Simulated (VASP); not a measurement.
C4F: single point with PBE+D3(BJ)

Crystal: C4F.

```xyz
5
Lattice="-2.5859 2.5859 2.5859 2.5859 -2.5859 2.5859 2.5859 2.5859 -2.5859" Properties=species:S:1:pos:R:3 pbc="T T T"
C     1.2929    1.2929    1.2929
C     1.2929    1.2929   -1.2929
C     1.2929   -1.2929    1.2929
C    -1.2929    1.2929    1.2929
F     0.0000    0.0000    0.0000
```

The cell was generated, and may not be a known phase.

* Program: VASP 6.6.1
* Task: single point
* Functional: PBE
* Dispersion: D3(BJ)
* Potentials or basis: VASP PAW PBE potentials, release 64 (C, F)
* Cutoff: 600 eV
* k mesh: 6 × 6 × 6
* Occupations: gaussian, width 0.1 eV
* Spin: collinear spin
* Starting moments: [1.0, 1.0, 1.0, 1.0, 1.0] μB
* Dipole correction: no
* Further INCAR settings: ALGO = Normal; EDIFF = 1e-06; NBANDS = 24

- Pressure: -20.6 GPa
- Net moment: 0.00 μB per cell
- Valence electrons inside the program's atomic spheres: C 1.92; F 5.93
- Dispersion energy per atom: -0.157 eV

Levels at points of the mesh, in eV from the Fermi level:
Spin up:
```
           k point  band 8  band 9  band 10  band 11  band 12  band 13  band 14  band 15  band 16  band 17
(0.00, 0.00, 0.00)   -6.19   -1.65    -1.65    -1.65     0.53     0.53     0.53     3.29     3.29     3.29
(0.50, 0.00, 0.00)   -3.69   -1.71    -1.23     0.17     0.26     0.62     1.07     1.36     1.56     2.00
(0.50, 0.50, 0.50)   -3.65   -3.45    -3.45    -1.91    -0.47    -0.47    -0.47     3.43     3.43     3.43
```
Spin down:
```tsv
k point	band 9	band 10	band 11	band 12	band 13	band 14	band 15	band 16
(0.00, 0.00, 0.00)	-1.65	-1.65	-1.65	0.53	0.53	0.53	3.29	3.29
(0.50, 0.00, 0.00)	-1.71	-1.23	0.17	0.26	0.62	1.07	1.35	1.56
(0.50, 0.50, 0.50)	-3.45	-3.45	-1.92	-0.47	-0.47	-0.47	3.43	3.43
```

It took 64 s on 1 thread of Intel(R) Xeon(R) Processor (Emerald Rapids) (shared host), peak memory 0.26 GiB.

Caveat: the cell stands under tension.
